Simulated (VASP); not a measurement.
# Ni (Fm-3m) in VASP: a series of runs

Runs on Ni. Level: LDA. Tasks: single point.

Everything below comes from runs of VASP 6.6.1. Logs are shortened: lines on timing, memory, paths and dates and some standing lists are left out, and cuts for length are marked.

## Step 1: The cell of the first run

It takes space group Fm-3m (No. 225, cubic). The conventional cell has a = 3.421 Å, b = 3.421 Å, c = 3.421 Å, α = 90.00°, β = 90.00°, γ = 90.00°. Ni (site symmetry m-3m) has 12 Ni at 2.42 Å within 3.2 Å.

## Step 2: Single point, LDA

Contents of INCAR:

```
ALGO     = Normal         # electronic algorithm
EDIFF    = 1E-6           # SCF threshold, eV
ENCUT    = 600            # plane-wave cutoff, eV
GGA_COMPAT= F            
ISIF     = 2              # what is computed and relaxed
ISMEAR   = 1              # smearing method
LASPH    = T              # aspherical terms in the spheres
LCHARG   = F              # write CHGCAR
LREAL    = F              # projectors in reciprocal space
LWAVE    = F              # write WAVECAR
NBANDS   = 11             # bands
NELM     = 120            # most SCF steps
PREC     = Accurate       # precision mode
SIGMA    = 0.1            # smearing width, eV
```

Contents of KPOINTS:

```
k-points
0
Gamma
  16 16 16
```

Contents of POSCAR:

```
Ni
1.0
    0.0000000000      1.7104399105      1.7104399105
    1.7104399105      0.0000000000      1.7104399105
    1.7104399105      1.7104399105      0.0000000000
Ni
1
Direct
    0.0000000000      0.0000000000      0.0000000000
```

Potentials or basis: VASP PAW LDA potentials, release 64 (Ni).

Launch:

```console
$ cat potpaw_LDA.64/Ni/POTCAR > POTCAR
$ mpirun -np 1 vasp_std > vasp.out
```

OUTCAR:

```text
EDIFF = 1E-6
   ENCUT = 600
   ISIF = 2
   ISMEAR = 1
   LASPH = T
   LREAL = F
   NELM = 120
   PREC = Accurate

 ion  position               nearest neighbor table
   1  0.000  0.000  0.000-

  LATTYP: Found a face centered cubic cell.
 ALAT       =     3.4208798210

  Lattice vectors:

 A1 = (   0.0000000000,   1.7104399105,   1.7104399105)
 A2 = (   1.7104399105,   0.0000000000,   1.7104399105)
 A3 = (   1.7104399105,   1.7104399105,   0.0000000000)

Analysis of symmetry for initial positions (statically):
=====================================================================
 Subroutine PRICEL returns:
 Original cell was already a primitive cell.

 Routine SETGRP: Setting up the symmetry group for a
 face centered cubic supercell.

 Subroutine GETGRP returns: Found 48 space group operations
 (whereof 48 operations were pure point group operations)
 out of a pool of 48 trial point group operations.

The static configuration has the point symmetry O_h .

Analysis of symmetry for dynamics (positions and initial velocities):
=====================================================================
 Subroutine PRICEL returns:
 Original cell was already a primitive cell.

 Routine SETGRP: Setting up the symmetry group for a
 face centered cubic supercell.

 Subroutine GETGRP returns: Found 48 space group operations
 (whereof 48 operations were pure point group operations)
 out of a pool of 48 trial point group operations.

The dynamic configuration has the point symmetry O_h .

 Subroutine INISYM returns: Found 48 space group operations
 (whereof 48 operations are pure point group operations),
 and found     1 'primitive' translations

----------------------------------------------------------------------------------------

                                     Primitive cell

  volume of cell :      10.0081

  direct lattice vectors                    reciprocal lattice vectors
     0.000000000  1.710439911  1.710439911    -0.292322459  0.292322459  0.292322459
     1.710439911  0.000000000  1.710439911     0.292322459 -0.292322459  0.292322459
     1.710439911  1.710439911  0.000000000     0.292322459  0.292322459 -0.292322459

  length of vectors
     2.418927319  2.418927319  2.418927319     0.506317351  0.506317351  0.506317351

[... 77 lines left out ...]
   NELM   =    120;   NELMIN=  2; NELMDL= -5     # of ELM steps
   EDIFF  = 0.1E-05   stopping-criterion for ELM
   LREAL  =      F    real-space projection
   EDIFFG = 0.1E-04   stopping-criterion for IOM
   NSW    =      0    number of steps for IOM
   IBRION =     -1    ionic relax: 0-MD 1-quasi-New 2-CG
   NFREE  =      0    steps in history (QN), initial steepest desc. (CG)
   ISIF   =      2    stress and relaxation
   ISYM   =      2    0-nonsym 1-usesym 2-fastsym
   POTIM  = 0.5000    time-step for ionic-motion
   TEBEG  =    0.0;   TEEND  =   0.0 temperature during run
   PSTRESS=    0.0 pullay stress
   NELECT =      10.0000    total number of electrons
   NUPDOWN=      -1.0000    fix difference up-down
   EMIN   =  10.00;   EMAX   =-10.00  energy-range for DOS
   EFERMI =   0.00;   METHOD = LEGACY
   ISMEAR =     1;   SIGMA  =   0.10  broadening in eV -4-tet -1-fermi 0-gaus
   EFERMI_NEDOS =   21; number of points for ismear=-14 and -15
   IALGO  =     38    algorithm
   IMIX   =      4    mixing-type and parameters
     AMIX     =   0.40;   BMIX     =  1.00
     AMIX_MAG =   1.60;   BMIX_MAG =  1.00
  volume/ion in A,a.u.               =      10.01        67.54
  Fermi-wavevector in a.u.,A,eV,Ry     =   1.636655  3.092829 36.445082  2.678638
  Thomas-Fermi vector in A             =   2.727925
   LORBIT       =      0    0 simple, 1 ext, 2 COOP (PROOUT), +10 PAW based schemes
   GGA     = CA    functional components
   LHFCALC =     F    Hartree Fock is set to
   AEXX    =    0.0000 exact exchange contribution
   IVDW    =     0    specifies the selected vdW correction
   LEPSILON=     F    determine dielectric tensor
   LRPA    =     F    only Hartree local field effects (RPA)
 non-spin polarized calculation
 Methfessel and Paxton  Order N= 1 SIGMA  =   0.10
  energy-cutoff  :      600.00
  volume of cell :       10.01
 maximum number of plane-waves:       343
   NGX =  9   NGY =  9   NGZ =  9

 number of electron      10.0000000 magnetization

 number of electron       9.9999994 magnetization

 Free energy of the ion-electron system (eV)
  ---------------------------------------------------
  ext. energy  EPLUGINS =         0.00000000
  ---------------------------------------------------
  free energy    TOTEN  =        -6.53781055 eV

  energy without entropy =       -6.53594031  energy(sigma->0) =       -6.53718714

 E-fermi :  10.1311     XC(G=0): -14.1136

 val. band max:       10.1293802739   @ k =   0.5000   0.0625   0.0000
 cond. band min:      10.1312242245   @ k =  -0.4375   0.3125   0.0625
 fundamental gap:      0.0018439506
 Fermi energy:        10.1310867501

 k-point     1 :       0.0000    0.0000    0.0000
  band No.  band energies     occupation
      1       0.7141      2.00000
      2       8.0145      2.00000
      3       8.0145      2.00000
      4       8.0145      2.00000
      5       9.2969      2.00000
      6       9.2969      2.00000
      7      34.7393      0.00000
      8      39.1956      0.00000
      9      39.1956      0.00000
     10      39.1956      0.00000
     11      42.5341      0.00000
[... 309 lines left out ...]
 k-point    24 :      -0.0625    0.0625    0.0000
  band No.  band energies     occupation
      1       1.1451      2.00000
      2       7.8797      2.00000
      3       8.1113      2.00000
      4       8.1306      2.00000
      5       9.1968      2.00000
      6       9.3142      2.00000
      7      33.5993      0.00000
      8      35.5548      0.00000
      9      37.8391      0.00000
     10      39.8063      0.00000
     11      42.5958      0.00000

 [... further k-points ...]
[... 5 lines left out ...]
  --------------------------------------------------------------------------------------
  -------------------------------------------------------------------------------------
  Total       -0.0507138     -0.0507138     -0.0507138      0.0000000     -0.0000000     -0.0000000
  in kB       -8.1186439     -8.1186439     -8.1186439      0.0000000     -0.0000000     -0.0000000
  external PRESSURE =      -8.1186439 kB  Pullay stress =       0.0000000 kB

 VOLUME and BASIS-vectors are now :
 -----------------------------------------------------------------------------
  energy-cutoff  :      600.00
  volume of cell :       10.01
      direct lattice vectors                 reciprocal lattice vectors
     0.000000000  1.710439911  1.710439911    -0.292322459  0.292322459  0.292322459
     1.710439911  0.000000000  1.710439911     0.292322459 -0.292322459  0.292322459
     1.710439911  1.710439911  0.000000000     0.292322459  0.292322459 -0.292322459

 POSITION                                       TOTAL-FORCE (eV/Angst)
 -----------------------------------------------------------------------------------
      0.00000      0.00000      0.00000         0.000000      0.000000     -0.000000
 -----------------------------------------------------------------------------------
    total drift:                                0.000000      0.000000      0.000000

  FREE ENERGIE OF THE ION-ELECTRON SYSTEM (eV)
  ---------------------------------------------------
  free  energy   TOTEN  =        -6.5378105494 eV

  energy  without entropy=       -6.5359403075  energy(sigma->0) =       -6.53718714
```

OSZICAR:

```text
N       E                     dE             d eps       ncg     rms          rms(c)
DAV:   1     0.313350158065E+02    0.31335E+02   -0.54628E+03  3254   0.143E+03
DAV:   2    -0.655789152918E+01   -0.37893E+02   -0.36014E+02  3317   0.188E+02
DAV:   3    -0.766350456979E+01   -0.11056E+01   -0.10953E+01  3559   0.368E+01
DAV:   4    -0.767317813902E+01   -0.96736E-02   -0.96696E-02  3643   0.308E+00
DAV:   5    -0.767337427068E+01   -0.19613E-03   -0.19613E-03  3589   0.420E-01    0.109E+01
DAV:   6    -0.687085375962E+01    0.80252E+00   -0.14833E+01  3864   0.562E+01    0.556E+00
DAV:   7    -0.656323717988E+01    0.30762E+00   -0.24772E+00  3841   0.215E+01    0.201E+00
DAV:   8    -0.654004462139E+01    0.23193E-01   -0.32902E-02  4699   0.177E+00    0.528E-01
DAV:   9    -0.653780789048E+01    0.22367E-02   -0.14059E-03  4388   0.293E-01    0.453E-02
DAV:  10    -0.653780676173E+01    0.11287E-05   -0.32882E-05  4641   0.431E-02    0.318E-02
DAV:  11    -0.653781055470E+01   -0.37930E-05   -0.15260E-06  2828   0.144E-02    0.263E-03
DAV:  12    -0.653781054944E+01    0.52580E-08   -0.76429E-08  1790   0.232E-03
   1 F= -.65378105E+01 E0= -.65371871E+01  d E =-.187024E-02
```

stdout:

```text
POSCAR found type information on POSCAR Ni
 POSCAR found :  1 types and       1 ions
 scaLAPACK will be used
 LDA part: xc-table for (Slater(with rela. corr.)+CA(PZ))
 , standard interpolation
 POSCAR, INCAR and KPOINTS ok, starting setup
 FFT: planning ... GRIDC
 FFT: planning ... GRID_SOFT
 FFT: planning ... GRID
 WAVECAR not read
 entering main loop
```

It took 14 s on 1 thread of Intel Xeon 6975P-C, shared host; peak memory 0.13 GiB.

What came out:

```
Free energy            : -6.5378 eV
Pressure               : -0.8 GPa
Band gap on the k mesh : zero (band 5 reaches 10.33 eV, above the bottom of band 6 at 9.25 eV)
```

Caveat: the run has no spin polarisation. Spin polarisation is off, so any magnetic state and its effect on volume and gap are missing.

## Step 3: Single point, LDA

Contents of INCAR:

```
SYSTEM = Ni
  ALGO = Normal
  EDIFF = 1E-6
  ENCUT = 600
  GGA_COMPAT = .False.
  ISIF = 2
  ISMEAR = 1
  LASPH = .True.
  LCHARG = .True.
  LELF = .True.
  LREAL = .False.
  LVHAR = .True.
  LWAVE = .False.
  NBANDS = 11
  NELM = 120
  PREC = Accurate
  SIGMA = 0.2
```

Contents of KPOINTS:

```
k-points
0
Gamma
  16 16 16
  0 0 0
```

POSCAR is that of step 2.

Potentials or basis: VASP PAW LDA potentials, release 64 (Ni).

Launch:

```console
$ cat potpaw_LDA.64/Ni/POTCAR > POTCAR
$ mpirun -np 1 vasp_std > vasp.out
```

OUTCAR:

```text
SYSTEM = Ni
   EDIFF = 1E-6
   ENCUT = 600
   ISIF = 2
   ISMEAR = 1
   LASPH = .True.
   LREAL = .False.
   NELM = 120
   PREC = Accurate

 ion  position               nearest neighbor table
   1  0.000  0.000  0.000-

  LATTYP: Found a face centered cubic cell.
 ALAT       =     3.4208798210

  Lattice vectors:

 A1 = (   0.0000000000,   1.7104399105,   1.7104399105)
 A2 = (   1.7104399105,   0.0000000000,   1.7104399105)
 A3 = (   1.7104399105,   1.7104399105,   0.0000000000)

Analysis of symmetry for initial positions (statically):
=====================================================================
 Subroutine PRICEL returns:
 Original cell was already a primitive cell.

 Routine SETGRP: Setting up the symmetry group for a
 face centered cubic supercell.

 Subroutine GETGRP returns: Found 48 space group operations
 (whereof 48 operations were pure point group operations)
 out of a pool of 48 trial point group operations.

The static configuration has the point symmetry O_h .

Analysis of symmetry for dynamics (positions and initial velocities):
=====================================================================
 Subroutine PRICEL returns:
 Original cell was already a primitive cell.
[... 160 lines left out ...]
 fundamental gap:      0.0069383858
 Fermi energy:        10.1284028015

 k-point     1 :       0.0000    0.0000    0.0000
  band No.  band energies     occupation
      1       0.7143      2.00000
      2       8.0116      2.00000
      3       8.0116      2.00000
      4       8.0116      2.00000
      5       9.2926      2.00000
      6       9.2926      2.00000
      7      34.7401      0.00000
      8      39.1954      0.00000
      9      39.1954      0.00000
     10      39.1954      0.00000
     11      42.5336      0.00000
[... 309 lines left out ...]
 k-point    24 :      -0.0625    0.0625    0.0000
  band No.  band energies     occupation
      1       1.1453      2.00000
      2       7.8768      2.00000
      3       8.1083      2.00000
      4       8.1277      2.00000
      5       9.1925      2.00000
      6       9.3099      2.00000
      7      33.5996      0.00000
      8      35.5546      0.00000
      9      37.8391      0.00000
     10      39.8061      0.00000
     11      42.5957      0.00000

 [... further k-points ...]
[... 5 lines left out ...]
  --------------------------------------------------------------------------------------
  -------------------------------------------------------------------------------------
  Total       -0.0416232     -0.0416232     -0.0416232     -0.0000000     -0.0000000      0.0000000
  in kB       -6.6633483     -6.6633483     -6.6633483     -0.0000000     -0.0000000      0.0000000
  external PRESSURE =      -6.6633483 kB  Pullay stress =       0.0000000 kB

 VOLUME and BASIS-vectors are now :
 -----------------------------------------------------------------------------
  energy-cutoff  :      600.00
  volume of cell :       10.01
      direct lattice vectors                 reciprocal lattice vectors
     0.000000000  1.710439911  1.710439911    -0.292322459  0.292322459  0.292322459
     1.710439911  0.000000000  1.710439911     0.292322459 -0.292322459  0.292322459
     1.710439911  1.710439911  0.000000000     0.292322459  0.292322459 -0.292322459

 POSITION                                       TOTAL-FORCE (eV/Angst)
 -----------------------------------------------------------------------------------
      0.00000      0.00000      0.00000         0.000000     -0.000000     -0.000000
 -----------------------------------------------------------------------------------
    total drift:                                0.000000      0.000000      0.000000

  FREE ENERGIE OF THE ION-ELECTRON SYSTEM (eV)
  ---------------------------------------------------
  free  energy   TOTEN  =        -6.5420626770 eV

  energy  without entropy=       -6.5297474170  energy(sigma->0) =       -6.53795759
```

OSZICAR:

```text
N       E                     dE             d eps       ncg     rms          rms(c)
DAV:   1     0.313344697058E+02    0.31334E+02   -0.54628E+03  3254   0.143E+03
DAV:   2    -0.655995975998E+01   -0.37894E+02   -0.36014E+02  3317   0.188E+02
DAV:   3    -0.766753597907E+01   -0.11076E+01   -0.10987E+01  3559   0.368E+01
DAV:   4    -0.767724076435E+01   -0.97048E-02   -0.97016E-02  3643   0.308E+00
DAV:   5    -0.767743762553E+01   -0.19686E-03   -0.19686E-03  3589   0.420E-01    0.109E+01
DAV:   6    -0.687336694754E+01    0.80407E+00   -0.14850E+01  3864   0.562E+01    0.556E+00
DAV:   7    -0.656781109206E+01    0.30556E+00   -0.24642E+00  3841   0.214E+01    0.201E+00
DAV:   8    -0.654432287715E+01    0.23488E-01   -0.34113E-02  4711   0.182E+00    0.528E-01
DAV:   9    -0.654206751121E+01    0.22554E-02   -0.14019E-03  4377   0.293E-01    0.437E-02
DAV:  10    -0.654205846945E+01    0.90418E-05   -0.40388E-05  4673   0.454E-02    0.350E-02
DAV:  11    -0.654206268431E+01   -0.42149E-05   -0.18230E-06  3011   0.147E-02    0.246E-03
DAV:  12    -0.654206267705E+01    0.72687E-08   -0.78322E-08  1784   0.242E-03
   1 F= -.65420627E+01 E0= -.65379576E+01  d E =-.123153E-01
```

Run time: 14 s. Hardware: 1 thread of Intel Xeon 6975P-C, shared host; peak memory 0.13 GiB.

What came out:

| Quantity | Value |
| --- | --- |
| Free energy | -6.5421 eV |
| Pressure | -0.7 GPa |
| Band gap on the k mesh | zero (band 5 reaches 10.32 eV, above the bottom of band 6 at 9.24 eV) |

Caveat: the run has no spin polarisation. Spin polarisation is off, so any magnetic state and its effect on volume and gap are missing.

(Continued in part 2 of 2.)
